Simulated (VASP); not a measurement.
Crystal: AsH.

```
H As
1.0
     0.00000    2.44384    2.44384
     2.44384    0.00000    2.44384
     2.44384    2.44384    0.00000
H As
1 1
Cartesian
  0.0000 0.0000 0.0000
  2.4438 2.4438 2.4438
```

```yaml
Program: VASP 6.6.1
Task: relaxation of cell and atoms
Functional: r2SCAN
Potentials_or_basis: VASP PAW PBE potentials, release 64 (H, As)
Cutoff: 550 eV
k_mesh: 10 × 10 × 10
Occupations: gaussian, width 0.0209 eV
Spin: no spin polarisation
```

At the start: pressure -13.5 GPa; volume 14.60 Å³/atom.

Task: Where does the relaxation end?

Result: Over 4 steps the energy falls by 195.3 meV/atom and the volume is 11.02 Å³/atom (-24.5 %); space group Fm-3m (No. 225, to 0.1 Å) before and after.

The path:
| step | energy change (eV) | largest force (eV/Å) | pressure (GPa) | volume (Å³) |
| --- | --- | --- | --- | --- |
| 1 | 0.0000 | 0.0000 | -13.46 | 29.19 |
| 2 | -0.3381 | 0.0000 | -7.01 | 24.31 |
| 3 | -0.3887 | 0.0000 | -1.59 | 22.51 |
| 4 | -0.3907 | 0.0000 | 0.22 | 22.04 |

Final structure:
```yaml
crystal:
  lattice:
    - [0.00000, 2.22543, 2.22543]
    - [2.22543, 0.00000, 2.22543]
    - [2.22543, 2.22543, 0.00000]
  atoms:
    - { symbol: H, position: [0.00000, 0.00000, 0.00000] }
    - { symbol: As, position: [0.50000, 0.50000, 0.50000] }
```

Caveat: the volume moved by over 15 % at a fixed basis, so the end points are rough; the PAW data sets were made with another functional, which shifts forces and pressure a little.

The r2SCAN cell relaxation behind this (2 atoms in its input) took 9.4 min (wall time) on one MPI rank of Intel Xeon 8259CL. The command was `mpirun -np 1 vasp_std > vasp.out`. The host was shared, so the time is rough.
